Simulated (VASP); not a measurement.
Here is a VASP 6.6.1 calculation.

Contents of INCAR:

```
ALGO = Normal
EDIFF = 1E-8
ENCUT = 520
GGA = PE
GGA_COMPAT = False
ISIF = 2
ISMEAR = -1
LASPH = True
LCHARG = False
LEFG = True
LREAL = False
LWAVE = False
NBANDS = 28
NELM = 120
PREC = Accurate
SIGMA = 0.05
```

KPOINTS

```
k-points
0
Gamma
  9 9 9
```

File POSCAR:

```
BaTiO3
1.0
    4.0073000000      0.0000000000      0.0000000000
    0.0000000000      4.0073000000      0.0000000000
    0.0000000000      0.0000000000      4.0073000000
Ba Ti O
1 1 3
Direct
    0.5000000000      0.5000000000      0.5000000000
    0.0000000000      0.0000000000      0.0000000000
    0.5000000000      0.0000000000      0.0000000000
    0.0000000000      0.5000000000      0.0000000000
    0.0000000000      0.0000000000      0.5000000000
```

Potentials or basis: VASP PAW PBE potentials, release 64 (Ba_sv, Ti_sv, O).

Command:

```bash
$ cat potpaw_PBE.64/Ba_sv/POTCAR potpaw_PBE.64/Ti_sv/POTCAR potpaw_PBE.64/O/POTCAR > POTCAR
$ mpirun -np 1 vasp_std > vasp.out
```

What does it give for the band gap on the k mesh?

1.77 eV (least direct gap 1.89 eV).

Predict the pressure.

3.2 GPa.

Electric field gradients, principal values (V/Å²):
```csv
atom,least,middle,greatest (by size)
1 Ba,0.000,0.000,0.000
2 Ti,0.000,0.000,0.000
3 O,-12.589,-12.589,25.179
4 O,-12.589,-12.589,25.179
5 O,-12.589,-12.589,25.179
```

Caveat: the cell stands under pressure; without QUAD_EFG the Cq values of the log hold for a quadrupole moment of 1 mb, not for the nuclei; spin-orbit coupling is left out, which moves the levels of the heavy elements; an odd mesh through Γ misses points on the zone boundary, where band edges can lie. PBE gaps usually lie below the measured ones, often by a third to a half.

Time and hardware: the VASP run behind this (5 atoms in its input) needed 59 s on one MPI rank of Intel Xeon (Emerald Rapids). The host was shared with other jobs.
